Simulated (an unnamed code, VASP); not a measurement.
InGa3P4 in VASP and in the unnamed code

```xyz
8
Lattice="-2.6401 2.6401 5.2587 2.6401 -2.6401 5.2587 2.6401 2.6401 -5.2587" Properties=species:S:1:pos:R:3 pbc="T T T"
In    0.0000    0.0000    0.0000
Ga    0.0000    2.6401    2.6293
Ga    2.6401    0.0000    2.6293
Ga    0.0000    0.0000    5.2587
P     0.0000    2.6401    0.0000
P     2.6401    0.0000    0.0000
P     0.0000    0.0000    2.7475
P     0.0000    0.0000    7.7699
```

Alike in both runs: functional PBE; k mesh 6 × 6 × 6; occupations gaussian, width 0.1 eV; no spin polarisation.

The unnamed code relaxed the structure, and its values are those at the end. VASP's run is a single point on that final structure, the one shown.

```csv
,VASP,unnamed code
version,VASP 6.6.1,unnamed code
potentials or method,"VASP PAW PBE potentials, release 64 (In_d, Ga_d, P)","scalar-relativistic, plane waves, PAW"
plane-wave cutoff (eV),520,420
valence electrons in the cell,72,72
```

```csv
,VASP,unnamed code,unnamed code less VASP
gap on the k mesh at the Fermi level (eV),none,none,-
pressure (GPa),-0.2,-0.2,-0.03
```

A gap of «none» marks a metal or a gap that the smearing closes.

Cost of the runs:

- unnamed code: 93 s of wall time on 1 thread of an Intel Xeon at 2.5 GHz (Skylake/Cascade Lake), started by `dft run input.yaml --threads 1 --pin off --max-ram 2560MiB --backend cpu --events-out ev --progress --plain --runs-dir out`.

Each run was timed once on a shared host, so it is rough. The unnamed code's time covers its whole relaxation, of 4 steps. The unnamed code was a development build.
